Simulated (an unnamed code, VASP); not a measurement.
# Two plane-wave programs on AlAs

```
Al As
1.0
     4.03816    0.00000    0.00000
    -2.01908    3.49715    0.00000
     0.00000    0.00000   18.41728
Al As
2 2
Direct
  0.33333 0.66667 0.26924
  0.33333 0.66667 0.53685
  0.66667 0.33333 0.24434
  0.66667 0.33333 0.51195
```

Alike in both runs: task single point; functional PBE; dispersion D3(BJ); k mesh 9 × 9 × 1; occupations gaussian, width 0.05 eV; no spin polarisation.

```csv
,VASP,unnamed code
version,VASP 6.6.1,unnamed code
potentials or method,"VASP PAW PBE potentials, release 64 (Al, As), cutoff 400 eV","scalar-relativistic, plane waves, PAW"
valence electrons in the cell,16,36
```

The unnamed code gave:

```
gap on the k mesh at the Fermi level (eV) : 0.95
least direct gap on the mesh (eV)         : 1.24
rms of the force components (eV/Å)        : 0.019
```

**Question.** Estimate VASP's values.

**Answer.** gap on the k mesh at the Fermi level (eV): 0.94; least direct gap on the mesh (eV): 1.23; rms of the force components (eV/Å): 0.021.

VASP's potentials hold 16 valence electrons a cell and the unnamed code's 36, so a difference there can come from the potentials and not from the codes.

Time and hardware:

|  | VASP | unnamed code |
| --- | --- | --- |
| wall time | not given | 8.8 s |
| run on | 1 core | 1 thread |
| processor | Intel Xeon 6975P-C (Granite Rapids) | Arm Neoverse V2 |
| launch command | `mpirun -np 1 vasp_std > vasp.out` | `dft run input.yaml --threads 1 --pin off --max-ram 3072MiB --backend cpu --events-out ev --progress --plain --runs-dir out` |

Each time is that of a single run on a host shared with other jobs, which can slow it. A run may also have computed things that aren't shown. The unnamed code was a development build.
